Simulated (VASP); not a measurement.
# ZnSnP2 (I-42d) in VASP: notebook

Aim: see how the results for ZnSnP2 move with the level of theory and the settings. Levels: PBE, r2SCAN. Tasks: relaxation of cell and atoms, single point.

Program: VASP 6.6.1. These are calculated values, not measurements. Logs are shortened: lines on timing, memory, paths and dates and some standing lists are left out, and cuts for length are marked.

### Step 1. The cell of the first run

Symmetry: I-42d, No. 122, tetragonal system. Conventional cell: a = 5.648 Å, b = 5.648 Å, c = 11.324 Å, α = 90.00°, β = 90.00°, γ = 90.00°. Within 3.1 Å of Zn (site symmetry -4) lie 4 P at 2.38 Å. Within 3.3 Å of Sn (site symmetry -4) lie 4 P at 2.52 Å. Within 3.1 Å of P (site symmetry 2) lie 2 Zn at 2.38 Å and 2 Sn at 2.52 Å.

### Step 2. Relaxation of cell and atoms, PBE

File INCAR:

```
SYSTEM = ZnSnP2
PREC = Accurate ; ENCUT = 500
EDIFF = 1E-7 ; ISMEAR = -1
SIGMA = 0.02 ; LREAL = .FALSE.
LASPH = .TRUE. ; NELM = 120
ALGO = Normal ; ISIF = 3
LWAVE = .FALSE. ; LCHARG = .FALSE.
GGA = PE ; IBRION = 2
NSW = 80 ; EDIFFG = -0.005
GGA_COMPAT = .FALSE. ; NELMIN = 4
```

File KPOINTS:

```
regular mesh
0
G
  6 6 6
  0 0 0
```

File POSCAR:

```
ZnSnP2
1.0
   -2.8237507040      2.8237507040      5.6621699048
    2.8237507040     -2.8237507040      5.6621699048
    2.8237507040      2.8237507040     -5.6621699048
Zn Sn P
2 2 4
Direct
    0.7500000000      0.2500000000      0.5000000000
    0.0000000000      0.0000000000      0.0000000000
    0.2500000000      0.7500000000      0.5000000000
    0.5000000000      0.5000000000      0.0000000000
    0.3750000000      0.3536230800      0.4786230800
    0.6463769200      0.1250000000      0.0213769200
    0.1036230800      0.6250000000      0.9786230800
    0.8750000000      0.8963769200      0.5213769200
```

Potentials or basis: VASP PAW PBE potentials, release 64 (Zn, Sn_d, P).

Started as:

```bash
$ cat potpaw_PBE.64/Zn/POTCAR potpaw_PBE.64/Sn_d/POTCAR potpaw_PBE.64/P/POTCAR > POTCAR
$ mpirun -np 1 vasp_std > vasp.out
```

OUTCAR:

```text
SYSTEM = ZnSnP2
   PREC = Accurate
   ENCUT = 500
   EDIFF = 1E-7
   ISMEAR = -1
   LREAL = .FALSE.
   LASPH = .TRUE.
   NELM = 120
   ISIF = 3
   GGA = PE
   IBRION = 2
   NSW = 80
   EDIFFG = -0.005
   NELMIN = 4

 ion  position               nearest neighbor table
   1  0.750  0.250  0.500-   5 2.38   6 2.38   7 2.38   8 2.38
   2  0.000  0.000  0.000-   5 2.38   6 2.38   7 2.38   8 2.38
   3  0.250  0.750  0.500-   6 2.52   5 2.52   8 2.52   7 2.52
   4  0.500  0.500  0.000-   8 2.52   6 2.52   7 2.52   5 2.52
   5  0.375  0.354  0.479-   1 2.38   2 2.38   4 2.52   3 2.52
   6  0.646  0.125  0.021-   1 2.38   2 2.38   3 2.52   4 2.52
   7  0.104  0.625  0.979-   1 2.38   2 2.38   3 2.52   4 2.52
   8  0.875  0.896  0.521-   1 2.38   2 2.38   4 2.52   3 2.52

  LATTYP: Found a body centered tetragonal cell.
 ALAT       =     5.6475014080
 C/A-ratio  =     2.0051946855

  Lattice vectors:

 A1 = (  -2.8237507040,   2.8237507040,   5.6621699048)
 A2 = (   2.8237507040,  -2.8237507040,   5.6621699048)
 A3 = (   2.8237507040,   2.8237507040,  -5.6621699048)

Analysis of symmetry for initial positions (statically):
=====================================================================
 Subroutine PRICEL returns:
 Original cell was already a primitive cell.

 Routine SETGRP: Setting up the symmetry group for a
 body centered tetragonal supercell.

 Subroutine GETGRP returns: Found  8 space group operations
 (whereof  4 operations were pure point group operations)
 out of a pool of 16 trial point group operations.

The static configuration has the point symmetry S_4 .
 The point group associated with its full space group is D_2d.

Analysis of symmetry for dynamics (positions and initial velocities):
=====================================================================
 Subroutine PRICEL returns:
 Original cell was already a primitive cell.

 Routine SETGRP: Setting up the symmetry group for a
 body centered tetragonal supercell.

 Subroutine GETGRP returns: Found  8 space group operations
 (whereof  4 operations were pure point group operations)
 out of a pool of 16 trial point group operations.

The dynamic configuration has the point symmetry S_4 .
 The point group associated with its full space group is D_2d.

 Subroutine INISYM returns: Found  8 space group operations
 (whereof  4 operations are pure point group operations),
 and found     1 'primitive' translations

----------------------------------------------------------------------------------------

                                     Primitive cell

  volume of cell :     180.5908

  direct lattice vectors                    reciprocal lattice vectors
[... 84 lines left out ...]
   dimension x,y,z NGX =    54 NGY =   54 NGZ =   54
   dimension x,y,z NGXF=   108 NGYF=  108 NGZF=  108
   ions per type =               2   2   4
   NGX,Y,Z   is equivalent  to a cutoff of  12.96, 12.96, 12.96 a.u.
   NGXF,Y,Z  is equivalent  to a cutoff of  25.91, 25.91, 25.91 a.u.
 SYSTEM =  ZnSnP2
   PREC   = accura    normal or accurate (medium, high low for compatibility)
   ISTART =      0    job   : 0-new  1-cont  2-samecut
   ICHARG =      2    charge: 1-file 2-atom 10-const
   ISPIN  =      1    spin polarized calculation?
   LNONCOLLINEAR =      F non collinear calculations
   LSORBIT =      F    spin-orbit coupling
   LASPH  =      T    aspherical Exc in radial PAW
   ENCUT  =  500.0 eV  36.75 Ry    6.06 a.u.  12.63 12.63 12.63*2*pi/ulx,y,z
   NELM   =    120;   NELMIN=  4; NELMDL= -5     # of ELM steps
   EDIFF  = 0.1E-06   stopping-criterion for ELM
   LREAL  =      F    real-space projection
   EDIFFG = -.5E-02   stopping-criterion for IOM
   NSW    =     80    number of steps for IOM
   IBRION =      2    ionic relax: 0-MD 1-quasi-New 2-CG
   NFREE  =      1    steps in history (QN), initial steepest desc. (CG)
   ISIF   =      3    stress and relaxation
   ISYM   =      2    0-nonsym 1-usesym 2-fastsym
   POTIM  = 0.5000    time-step for ionic-motion
   TEBEG  =    0.0;   TEEND  =   0.0 temperature during run
   PSTRESS=    0.0 pullay stress
   NELECT =      72.0000    total number of electrons
   NUPDOWN=      -1.0000    fix difference up-down
   EMIN   =  10.00;   EMAX   =-10.00  energy-range for DOS
   EFERMI =   0.00;   METHOD = LEGACY
   ISMEAR =    -1;   SIGMA  =   0.02  broadening in eV -4-tet -1-fermi 0-gaus
   EFERMI_NEDOS =   21; number of points for ismear=-14 and -15
   IALGO  =     38    algorithm
   IMIX   =      4    mixing-type and parameters
     AMIX     =   0.40;   BMIX     =  1.00
     AMIX_MAG =   1.60;   BMIX_MAG =  1.00
  volume/ion in A,a.u.               =      22.57       152.34
  Fermi-wavevector in a.u.,A,eV,Ry     =   1.204908  2.276945 19.752975  1.451803
  Thomas-Fermi vector in A             =   2.340619
   LORBIT       =      0    0 simple, 1 ext, 2 COOP (PROOUT), +10 PAW based schemes
   GGA     = PE    functional components
   LHFCALC =     F    Hartree Fock is set to
   AEXX    =    0.0000 exact exchange contribution
   IVDW    =     0    specifies the selected vdW correction
   LEPSILON=     F    determine dielectric tensor
   LRPA    =     F    only Hartree local field effects (RPA)
 conjugate gradient relaxation of ions
 non-spin polarized calculation
  energy-cutoff  :      500.00
  volume of cell :      180.59
 maximum number of plane-waves:      4608
 NGX is ok and might be reduce to    54

--------------------------------------- Ionic step        1  -------------------------------------------

 number of electron      72.0000017 magnetization

 Free energy of the ion-electron system (eV)
  ---------------------------------------------------
  ext. energy  EPLUGINS =         0.00000000
  ---------------------------------------------------
  free energy    TOTEN  =       -33.02267225 eV

  energy without entropy =      -33.02267225  energy(sigma->0) =      -33.02267225

 E-fermi :   5.0983     XC(G=0):  -9.5455

 val. band max:        4.6887745973   @ k =   0.0000   0.0000   0.0000
 cond. band min:       5.5434261559   @ k =   0.0000   0.0000   0.0000
 fundamental gap:      0.8546515586
 Fermi energy:         5.0983409004

 k-point     1 :       0.0000    0.0000    0.0000
  band No.  band energies     occupation
      1     -16.8804      2.00000
      2     -16.8804      2.00000
      3     -16.8802      2.00000
      4     -16.8607      2.00000
      5     -16.8498      2.00000
      6     -16.8498      2.00000
[... 1262 lines left out ...]
--------------------------------------- Ionic step        5  -------------------------------------------

 number of electron      72.0000019 magnetization

 Free energy of the ion-electron system (eV)
  ---------------------------------------------------
  ext. energy  EPLUGINS =         0.00000000
  ---------------------------------------------------
  free energy    TOTEN  =       -33.05729079 eV

  energy without entropy =      -33.05729079  energy(sigma->0) =      -33.05729079

 E-fermi :   4.7492     XC(G=0):  -9.4160

 val. band max:        4.3915230505   @ k =   0.0000   0.0000   0.0000
 cond. band min:       5.0860104245   @ k =   0.0000   0.0000   0.0000
 fundamental gap:      0.6944873740
 Fermi energy:         4.7491686190

 k-point     1 :       0.0000    0.0000    0.0000
  band No.  band energies     occupation
      1     -17.1314      2.00000
      2     -17.1314      2.00000
      3     -17.1310      2.00000
      4     -17.1138      2.00000
      5     -17.1043      2.00000
      6     -17.1043      2.00000
[... 1130 lines left out ...]
  FREE ENERGIE OF THE ION-ELECTRON SYSTEM (eV)
  ---------------------------------------------------
  free  energy   TOTEN  =       -33.0572907883 eV

  energy  without entropy=      -33.0572907880  energy(sigma->0) =      -33.05729079

 reached required accuracy - stopping structural energy minimisation
```

Wall time 40 min (1 thread of Oxide Virtual Turin-like, shared host); peak memory 0.52 GiB.

What came out:

| Quantity | Value |
| --- | --- |
| Free energy | -33.0573 eV |
| Relaxed volume | 23.24 Å³/atom |
| Relaxed cell | a = 6.996 Å, b = 6.996 Å, c = 6.996 Å, α = 131.90°, β = 131.90°, γ = 70.39° |
| Space group after relaxing (to 0.1 Å) | I-42d (No. 122) |
| Energy gained by relaxing | 4.3 meV/atom |
| Ionic steps | 5 |
| Pressure after relaxing | 0.0 GPa |
| Largest force after relaxing | 0.003 eV/Å |
| Band gap on the k mesh | 0.69 eV |

Forces in eV/Å, atoms in the order of the input:
```
Zn   0.000  0.000  0.000
Zn   0.000  0.000  0.000
Sn   0.000  0.000  0.000
Sn   0.000  0.000  0.000
P    0.003  0.000  0.000
P    0.000 -0.003  0.000
P    0.000  0.003  0.000
P   -0.003  0.000  0.000
```

The path:
```csv
step,energy change (eV),largest force (eV/Å),pressure (GPa),volume (Å³)
1,0.0000,0.0873,2.10,180.59
2,-0.0276,0.0459,-0.86,188.44
3,-0.0346,0.0068,0.01,185.94
4,-0.0346,0.0084,-0.04,186.04
5,-0.0346,0.0032,0.02,185.92
```

Final structure:
```xyz
8
Lattice="-2.8513 2.8513 5.7169 2.8513 -2.8513 5.7169 2.8513 2.8513 -5.7169" Properties=species:S:1:pos:R:3 pbc="T T T"
Zn    0.0000    2.8513    2.8584
Zn    0.0000    0.0000    0.0000
Sn    2.8513    0.0000    2.8584
Sn    0.0000    0.0000    5.7169
P     1.3012    1.4257    1.4292
P    -1.4257    1.5502    4.2876
P     4.2770    1.3012   -1.4292
P     1.5502    1.4257    7.1461
```

Caveat: semilocal functionals underestimate gaps, and a narrow one can read as zero; spin-orbit coupling is left out, which moves the levels of the heavy elements. A k mesh can miss the band edges.

### Step 3. Single point, r2SCAN

File POSCAR:

```
ZnSnP2
1.0
   -2.8252090207      2.8252090207      5.6635693201
    2.8252090207     -2.8252090207      5.6635693201
    2.8252090207      2.8252090207     -5.6635693201
Zn Sn P
2 2 4
Direct
    0.7500000000      0.2500000000      0.5000000000
    0.0000000000      0.0000000000      0.0000000000
    0.2500000000      0.7500000000      0.5000000000
    0.5000000000      0.5000000000      0.0000000000
    0.3750000000      0.3532624366      0.4782624366
    0.6467375634      0.1250000000      0.0217375634
    0.1032624366      0.6250000000      0.9782624366
    0.8750000000      0.8967375634      0.5217375634
```

File INCAR.step1:

```
SYSTEM = ZnSnP2
PREC     = Accurate       ! precision mode
ENCUT    = 550            ! plane-wave cutoff, eV
ISMEAR   = 0              ! smearing method
SIGMA    = 0.01           ! smearing width, eV
LREAL    = .FALSE.        ! projectors in reciprocal space
LASPH    = .TRUE.         ! aspherical terms in the spheres
NELM     = 120            ! most SCF steps
NBANDS   = 46             ! bands
GGA      = PE             ! functional
ALGO     = Normal         ! electronic algorithm
EDIFF    = 1E-5           ! SCF threshold, eV
LWAVE    = .TRUE.         ! write WAVECAR
LCHARG   = .FALSE.        ! write CHGCAR
GGA_COMPAT= .FALSE.
```

File INCAR.step2:

```
SYSTEM = ZnSnP2
PREC     = Accurate       ! precision mode
ENCUT    = 550            ! plane-wave cutoff, eV
EDIFF    = 1E-6           ! SCF threshold, eV
ISMEAR   = 0              ! smearing method
SIGMA    = 0.01           ! smearing width, eV
LREAL    = .FALSE.        ! projectors in reciprocal space
LASPH    = .TRUE.         ! aspherical terms in the spheres
NELM     = 120            ! most SCF steps
ALGO     = Normal         ! electronic algorithm
ISIF     = 2              ! what is computed and relaxed
LWAVE    = .FALSE.        ! write WAVECAR
LCHARG   = .FALSE.        ! write CHGCAR
METAGGA  = R2SCAN         ! meta-GGA
LMIXTAU  = .TRUE.       
NBANDS   = 46             ! bands
ISTART   = 1            
GGA_COMPAT= .FALSE.
```

KPOINTS is that of step 2.

Potentials or basis: VASP PAW PBE potentials, release 64 (Zn, Sn_d, P).

Started as:

```bash
$ cat potpaw_PBE.64/Zn/POTCAR potpaw_PBE.64/Sn_d/POTCAR potpaw_PBE.64/P/POTCAR > POTCAR
$ cp INCAR.step1 INCAR
$ mpirun -np 1 vasp_std > vasp.out
$ cp INCAR.step2 INCAR
$ mpirun -np 1 vasp_std > vasp.out
```

Wall time 26 min (1 thread of Oxide Virtual Turin-like, shared host); peak memory 0.55 GiB.

Results (log left out):

* Free energy: -105.3830 eV
* Pressure: -0.1 GPa
* Largest force: 0.018 eV/Å
* Band gap on the k mesh: 1.25 eV

Forces in eV/Å, atoms in the order of the input:
```
Zn   0.000  0.000  0.000
Zn   0.000  0.000  0.000
Sn   0.000  0.000  0.000
Sn   0.000  0.000  0.000
P    0.018  0.000  0.000
P    0.000 -0.018  0.000
P    0.000  0.018  0.000
P   -0.018  0.000  0.000
```

Levels at points of the mesh, in eV from the valence-band top:
```csv
k point,band 34,band 35,band 36,band 37,band 38,band 39
"(0.00, 0.00, 0.00)",-0.01,0.00,0.00,1.25,1.65,1.90
"(0.50, 0.00, 0.00)",-1.94,-1.51,-1.00,2.80,2.94,3.07
"(0.50, 0.50, 0.00)",-1.12,-0.83,-0.83,1.45,1.45,3.22
"(0.50, 0.50, 0.50)",-1.75,-1.42,-1.42,1.64,1.64,1.64
```

Caveat: the PAW data sets were made with another functional, which shifts forces and pressure a little; spin-orbit coupling is left out, which moves the levels of the heavy elements.
